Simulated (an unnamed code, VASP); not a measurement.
**Two plane-wave programs on KMnF3**

```
CELL_PARAMETERS angstrom
4.18930 0.00000 0.00000
0.00000 4.18930 0.00000
0.00000 0.00000 4.18930
ATOMIC_POSITIONS crystal
K 0.50000 0.50000 0.50000
Mn 0.00000 0.00000 0.00000
F 0.50000 0.00000 0.00000
F 0.00000 0.50000 0.00000
F 0.00000 0.00000 0.50000
```

Alike in both runs: task single point; functional r2SCAN; k mesh 6 × 6 × 6; occupations fermi-dirac, width 0.1 eV; collinear spin; Hubbard terms Mn d U = 6.0 eV.

```csv
,VASP,unnamed code
version,VASP 6.6.1,unnamed code
potentials or method,"VASP PAW PBE potentials, release 64 (K_sv, Mn_pv, F), cutoff 520 eV","plane waves, PAW"
valence electrons in the cell,43,45
```

```csv
,VASP,unnamed code,unnamed code less VASP
gap on the k mesh at the Fermi level (eV),3.91,3.92,+0.013
net moment per atom (μB),1.00,1.00,0.000
size of the moment on the site where the two differ most (μB),4.75,4.28,-0.467
```

VASP's potentials were made for PBE, not for r2SCAN. Site moments also hang on the region over which each program counts them. The programs project onto different local orbitals, so the same U acts differently, and such runs can settle in different states. VASP's potentials hold 43 valence electrons a cell and the unnamed code's 45, so a difference there can come from the potentials and not from the codes. The unnamed code's warnings: stability check not made.
